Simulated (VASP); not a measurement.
The system is SrCl2.

```xyz
3
Lattice="4.4072 0.0000 0.0000 -2.2036 3.8168 0.0000 0.0000 0.0000 5.3163" Properties=species:S:1:pos:R:3 pbc="T T T"
Sr    0.0000    0.0000    0.0000
Cl    0.0000    2.5445    1.3684
Cl    2.2036    1.2723    3.9479
```

This cell differs from its parent crystal: uniaxial z strain -5.0%.

Base run:

* Program: VASP 6.6.1
* Functional: r2SCAN
* Potentials or basis: VASP PAW PBE potentials, release 64 (Sr_sv, Cl)
* Cutoff: 520 eV
* k mesh: 6 × 6 × 6
* Occupations: gaussian, width 0.01 eV
* Spin: no spin polarisation

Its results: band gap on the k mesh 5.71 eV; pressure 1.4 GPa; largest force 0.011 eV/Å.

Question: The run is repeated on the same cell with these changes: functional from r2SCAN to PBE; occupations from gaussian, width 0.01 eV to fermi-dirac, width 0.02 eV. What comes out?

Answer: Band gap on the k mesh 5.10 eV; pressure 2.1 GPa; largest force 0.019 eV/Å.

Caveats: the PAW data sets were made with another functional, which shifts forces and pressure a little (at least some runs).

A k mesh can miss the band edges.

Wall-clock times with 3 atoms in the input: PBE single point, 25 s; r2SCAN single point, 1.8 min. They ran on one MPI rank of Intel Xeon 6975P-C (Granite Rapids). Launch command: `mpirun -np 1 vasp_std > vasp.out`. The times give a sense of scale, and aren't a controlled comparison. The hosts were shared with other jobs.
